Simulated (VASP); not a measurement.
# Ag (Fm-3m) in VASP: single point with PBEsol+D4

Aim: the single point of Ag with PBEsol+D4.

Program: VASP 6.6.1. These are calculated values, not measurements. Logs are shortened: lines on timing, memory, paths and dates and some standing lists are left out, and cuts for length are marked.

### Step 1. The cell of the first run

The structure is cubic, space group Fm-3m (No. 225). The conventional cell has a = 4.022 Å, b = 4.022 Å, c = 4.022 Å, α = 90.00°, β = 90.00°, γ = 90.00°. Ag (site symmetry m-3m) has 12 Ag at 2.84 Å within 3.7 Å.

### Step 2. Single point, PBEsol+D4

INCAR

```
  PREC = Accurate
  ENCUT = 500
  EDIFF = 1E-6
  ISMEAR = 0
  SIGMA = 0.1
  LREAL = F
  LASPH = T
  NELM = 120
  ALGO = Normal
  ISIF = 2
  LWAVE = F
  LCHARG = F
  GGA = PS
  IVDW = 13
  NBANDS = 12
  GGA_COMPAT = F
```

KPOINTS

```
regular mesh
0
Gamma
  18 18 18
```

POSCAR

```
Ag
1.0
    0.0000000000      2.0108724245      2.0108724245
    2.0108724245      0.0000000000      2.0108724245
    2.0108724245      2.0108724245      0.0000000000
Ag
1
Direct
    0.0000000000      0.0000000000      0.0000000000
```

Potentials or basis: VASP PAW PBE potentials, release 64 (Ag).

Run with:

```
$ cat potpaw_PBE.64/Ag/POTCAR > POTCAR
$ mpirun -np 1 vasp_std > vasp.out
```

OUTCAR:

```text
PREC = Accurate
   ENCUT = 500
   EDIFF = 1E-6
   ISMEAR = 0
   LREAL = F
   LASPH = T
   NELM = 120
   ISIF = 2
   GGA = PS
   IVDW = 13

 ion  position               nearest neighbor table
   1  0.000  0.000  0.000-

  LATTYP: Found a face centered cubic cell.
 ALAT       =     4.0217448490

  Lattice vectors:

 A1 = (   0.0000000000,   2.0108724245,   2.0108724245)
 A2 = (   2.0108724245,   0.0000000000,   2.0108724245)
 A3 = (   2.0108724245,   2.0108724245,   0.0000000000)

Analysis of symmetry for initial positions (statically):
=====================================================================
 Subroutine PRICEL returns:
 Original cell was already a primitive cell.

 Routine SETGRP: Setting up the symmetry group for a
 face centered cubic supercell.

 Subroutine GETGRP returns: Found 48 space group operations
 (whereof 48 operations were pure point group operations)
 out of a pool of 48 trial point group operations.

The static configuration has the point symmetry O_h .

Analysis of symmetry for dynamics (positions and initial velocities):
=====================================================================
 Subroutine PRICEL returns:
 Original cell was already a primitive cell.

 Routine SETGRP: Setting up the symmetry group for a
 face centered cubic supercell.

 Subroutine GETGRP returns: Found 48 space group operations
 (whereof 48 operations were pure point group operations)
 out of a pool of 48 trial point group operations.

The dynamic configuration has the point symmetry O_h .

 Subroutine INISYM returns: Found 48 space group operations
 (whereof 48 operations are pure point group operations),
 and found     1 'primitive' translations

----------------------------------------------------------------------------------------

                                     Primitive cell

  volume of cell :      16.2624

  direct lattice vectors                    reciprocal lattice vectors
     0.000000000  2.010872425  2.010872425    -0.248648295  0.248648295  0.248648295
     2.010872425  0.000000000  2.010872425     0.248648295 -0.248648295  0.248648295
     2.010872425  2.010872425  0.000000000     0.248648295  0.248648295 -0.248648295

  length of vectors
     2.843803055  2.843803055  2.843803055     0.430671480  0.430671480  0.430671480

  position of ions in fractional coordinates (direct lattice)
     0.000000000  0.000000000  0.000000000

  ion indices of the primitive-cell ions
   primitive index   ion index
                 1           1

----------------------------------------------------------------------------------------

 KPOINTS: regular mesh

Automatic generation of k-mesh.
 Grid dimensions read from file:
 generate k-points for:   18   18   18

 Generating k-lattice:

  Cartesian coordinates                     Fractional coordinates (reciprocal lattice)
    -0.013813794  0.013813794  0.013813794     0.055555556  0.000000000  0.000000000
     0.013813794 -0.013813794  0.013813794     0.000000000  0.055555556  0.000000000
     0.013813794  0.013813794 -0.013813794     0.000000000  0.000000000  0.055555556

  Length of vectors
     0.023926193  0.023926193  0.023926193

  Shift w.r.t. Gamma in fractional coordinates (k-lattice)
     0.000000000  0.000000000  0.000000000

 Subroutine IBZKPT returns following result:
 ===========================================

 Found    195 irreducible k-points:

 Following reciprocal coordinates:
            Coordinates               Weight
  0.000000  0.000000  0.000000      1.000000
  0.055556  0.000000  0.000000      8.000000
  0.111111  0.000000  0.000000      8.000000
  0.166667  0.000000  0.000000      8.000000
  0.222222  0.000000  0.000000      8.000000
  0.277778  0.000000  0.000000      8.000000
[... 16 lines left out ...]
 -0.277778  0.055556  0.000000     24.000000
 -0.222222  0.055556  0.000000     24.000000
 [... further k-points ...]
   k-points           NKPTS =    195   k-points in BZ     NKDIM =    195   number of bands    NBANDS=     12
   number of dos      NEDOS =    301   number of ions     NIONS =      1
   total plane-waves  NPLWV =  13824
   dimension x,y,z NGX =    24 NGY =   24 NGZ =   24
   dimension x,y,z NGXF=    48 NGYF=   48 NGZF=   48
   ions per type =               1
   NGX,Y,Z   is equivalent  to a cutoff of  14.03, 14.03, 14.03 a.u.
   NGXF,Y,Z  is equivalent  to a cutoff of  28.06, 28.06, 28.06 a.u.
 SYSTEM =  unknown system
   PREC   = accura    normal or accurate (medium, high low for compatibility)
   ISTART =      0    job   : 0-new  1-cont  2-samecut
   ICHARG =      2    charge: 1-file 2-atom 10-const
   ISPIN  =      1    spin polarized calculation?
   LNONCOLLINEAR =      F non collinear calculations
   LSORBIT =      F    spin-orbit coupling
   LASPH  =      T    aspherical Exc in radial PAW
   ENCUT  =  500.0 eV  36.75 Ry    6.06 a.u.   5.18  5.18  5.18*2*pi/ulx,y,z
   NELM   =    120;   NELMIN=  2; NELMDL= -5     # of ELM steps
   EDIFF  = 0.1E-05   stopping-criterion for ELM
   LREAL  =      F    real-space projection
   EDIFFG = 0.1E-04   stopping-criterion for IOM
   NSW    =      0    number of steps for IOM
   IBRION =     -1    ionic relax: 0-MD 1-quasi-New 2-CG
   NFREE  =      0    steps in history (QN), initial steepest desc. (CG)
   ISIF   =      2    stress and relaxation
   ISYM   =      2    0-nonsym 1-usesym 2-fastsym
   POTIM  = 0.5000    time-step for ionic-motion
   TEBEG  =    0.0;   TEEND  =   0.0 temperature during run
   PSTRESS=    0.0 pullay stress
   NELECT =      11.0000    total number of electrons
   NUPDOWN=      -1.0000    fix difference up-down
   EMIN   =  10.00;   EMAX   =-10.00  energy-range for DOS
   EFERMI =   0.00;   METHOD = LEGACY
   ISMEAR =     0;   SIGMA  =   0.10  broadening in eV -4-tet -1-fermi 0-gaus
   EFERMI_NEDOS =   21; number of points for ismear=-14 and -15
   IALGO  =     38    algorithm
   IMIX   =      4    mixing-type and parameters
     AMIX     =   0.40;   BMIX     =  1.00
     AMIX_MAG =   1.60;   BMIX_MAG =  1.00
  volume/ion in A,a.u.               =      16.26       109.74
  Fermi-wavevector in a.u.,A,eV,Ry     =   1.437070  2.715668 28.098340  2.065170
  Thomas-Fermi vector in A             =   2.556188
   LORBIT       =      0    0 simple, 1 ext, 2 COOP (PROOUT), +10 PAW based schemes
   GGA     = PS    functional components
   LHFCALC =     F    Hartree Fock is set to
   AEXX    =    0.0000 exact exchange contribution
   IVDW    =    13    specifies the selected vdW correction
   LEPSILON=     F    determine dielectric tensor
   LRPA    =     F    only Hartree local field effects (RPA)
 non-spin polarized calculation
 Gauss-broadening in eV      SIGMA  =   0.10
  energy-cutoff  :      500.00
  volume of cell :       16.26
 maximum number of plane-waves:       424
 NGX is ok and might be reduce to    24

 number of electron      11.0000002 magnetization

 Free energy of the ion-electron system (eV)
  ---------------------------------------------------
  ext. energy  EPLUGINS =         0.00000000
  ---------------------------------------------------
  free energy    TOTEN  =        -3.30864630 eV

  energy without entropy =       -3.30768476  energy(sigma->0) =       -3.30816553

 E-fermi :   8.8666     XC(G=0): -12.6965

 val. band max:        8.8251258787   @ k =   0.5000   0.2778   0.1111
 cond. band min:       9.0235030307   @ k =   0.5000   0.3333   0.1111
 fundamental gap:      0.1983771520
 Fermi energy:         8.8665716707

 k-point     1 :       0.0000    0.0000    0.0000
  band No.  band energies     occupation
      1       0.7190      2.00000
      2       3.9596      2.00000
      3       3.9596      2.00000
      4       3.9596      2.00000
      5       5.0978      2.00000
      6       5.0978      2.00000
      7      24.9865      0.00000
      8      28.8400      0.00000
      9      28.8400      0.00000
     10      28.8400      0.00000
     11      33.7824      0.00000
     12      35.2359      0.00000

 k-point     2 :       0.0556    0.0000    0.0000
  band No.  band energies     occupation
      1       0.8197      2.00000
      2       3.9341      2.00000
      3       3.9889      2.00000
      4       3.9889      2.00000
      5       5.0859      2.00000
      6       5.0859      2.00000
      7      25.0266      0.00000
      8      28.0005      0.00000
      9      28.8972      0.00000
     10      28.8972      0.00000
     11      34.0073      0.00000
     12      35.0884      0.00000

 k-point     3 :       0.1111    0.0000    0.0000
  band No.  band energies     occupation
      1       1.1106      2.00000
      2       3.8736      2.00000
      3       4.0653      2.00000
      4       4.0653      2.00000
      5       5.0624      2.00000
      6       5.0624      2.00000
      7      24.8935      0.00000
      8      26.5186      0.00000
      9      29.0446      0.00000
     10      29.0446      0.00000
     11      33.1609      0.00000
     12      34.6033      0.00000
[... 286 lines left out ...]
 k-point    23 :      -0.2778    0.0556    0.0000
  band No.  band energies     occupation
      1       2.3869      2.00000
      2       4.0999      2.00000
      3       4.1703      2.00000
      4       4.5495      2.00000
      5       5.2484      2.00000
      6       5.7622      2.00000
      7      18.6319      0.00000
      8      25.0284      0.00000
      9      27.4508      0.00000
     10      30.0351      0.00000
     11      31.6207      0.00000
     12      31.9096      0.00000

 k-point    24 :      -0.2222    0.0556    0.0000
  band No.  band energies     occupation
      1       2.2083      2.00000
      2       3.9339      2.00000
      3       4.2262      2.00000
      4       4.2329      2.00000
      5       5.0398      2.00000
      6       5.4337      2.00000
      7      20.8049      0.00000
      8      25.3627      0.00000
      9      27.9939      0.00000
     10      30.7142      0.00000
     11      31.0827      0.00000
     12      32.1908      0.00000

 [... further k-points ...]

------------------------ aborting loop because EDIFF is reached ----------------------------------------

  DFT-D4 for vdW energy calculation

  Edisp (eV):   -0.34581

  FORCE on cell =-STRESS in cart. coord.  units (eV):
  Direction    XX          YY          ZZ          XY          YZ          ZX
  --------------------------------------------------------------------------------------
  -------------------------------------------------------------------------------------
  Total      -0.02644    -0.02644    -0.02644     0.00000     0.00000     0.00000
  in kB      -2.60509    -2.60509    -2.60509     0.00000     0.00000     0.00000
  external pressure =       -2.61 kB  Pullay stress =        0.00 kB

 VOLUME and BASIS-vectors are now :
 -----------------------------------------------------------------------------
  energy-cutoff  :      500.00
  volume of cell :       16.26
      direct lattice vectors                 reciprocal lattice vectors
     0.000000000  2.010872425  2.010872425    -0.248648295  0.248648295  0.248648295
     2.010872425  0.000000000  2.010872425     0.248648295 -0.248648295  0.248648295
     2.010872425  2.010872425  0.000000000     0.248648295  0.248648295 -0.248648295

 POSITION                                       TOTAL-FORCE (eV/Angst)
 -----------------------------------------------------------------------------------
      0.00000      0.00000      0.00000         0.000000     -0.000000      0.000000
 -----------------------------------------------------------------------------------
    total drift:                               -0.000000      0.000000     -0.000000

  FREE ENERGIE OF THE ION-ELECTRON SYSTEM (eV)
  ---------------------------------------------------
  free  energy   TOTEN  =        -3.6544514194 eV

  energy  without entropy=       -3.6534898791  energy(sigma->0) =       -3.65397065
```

It took 20 s on 1 thread of Intel Xeon 8481C, shared host; peak memory 0.17 GiB.

Results:

```yaml
Free_energy: -3.6545 eV
Pressure: -0.3 GPa
Band_gap_on_the_k_mesh: zero (an odd number of electrons rules out a gap without spin polarisation)
Dispersion_energy_per_atom: -0.346 eV
```

Caveat: the PAW data sets were made with another functional, which shifts forces and pressure a little.

The gap in the log of VASP goes by the Fermi energy; the results here count the filled bands.